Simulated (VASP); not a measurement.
Here is a VASP 6.6.1 calculation.

The input INCAR:

```
  ALGO = Normal
  EDIFF = 1E-6
  ENCUT = 520
  GGA = PE
  ISIF = 2
  ISMEAR = 0
  LASPH = True
  LCHARG = False
  LREAL = False
  LWAVE = False
  NBANDS = 24
  NELM = 60
  PREC = Accurate
  SIGMA = 0.01
```

The input KPOINTS:

```
k-points
0
Gamma
  6 6 2
```

The input POSCAR:

```
CaSe
1.0
    4.1316821786      0.0000000000      0.0000000000
   -2.0658410893      3.5781417271      0.0000000000
    0.0000000000      0.0000000000      7.1625032202
Ca Se
2 2
Direct
    0.0000000000      0.0000000000      0.0000000000
    0.0000000000      0.0000000000      0.5000000000
    0.3333333333      0.6666666667      0.2500000000
    0.6666666667      0.3333333333      0.7500000000
```

Potentials or basis: VASP PAW PBE potentials, release 64 (Ca_sv, Se).

The run is started by

```bash
$ cat potpaw_PBE.64/Ca_sv/POTCAR potpaw_PBE.64/Se/POTCAR > POTCAR
$ mpirun -np 1 vasp_std > vasp.out
```

Question: What does it give for the band gap on the k mesh?

Answer: 2.19 eV (least direct gap 2.43 eV).

Question: Predict the pressure.

Answer: 0.8 GPa.

Stress tensor (GPa, compression positive):
```
0.74 0.00 0.00
0.00 0.74 0.00
0.00 0.00 0.93
```

Caveat: the k points lie up to 0.44 Å⁻¹ apart. A k mesh can miss the band edges.

Time and hardware: the PBE single point behind this (4 atoms in its input) needed 75 s (wall time) on one MPI rank of Intel Xeon 8259CL. The host was shared with other jobs.
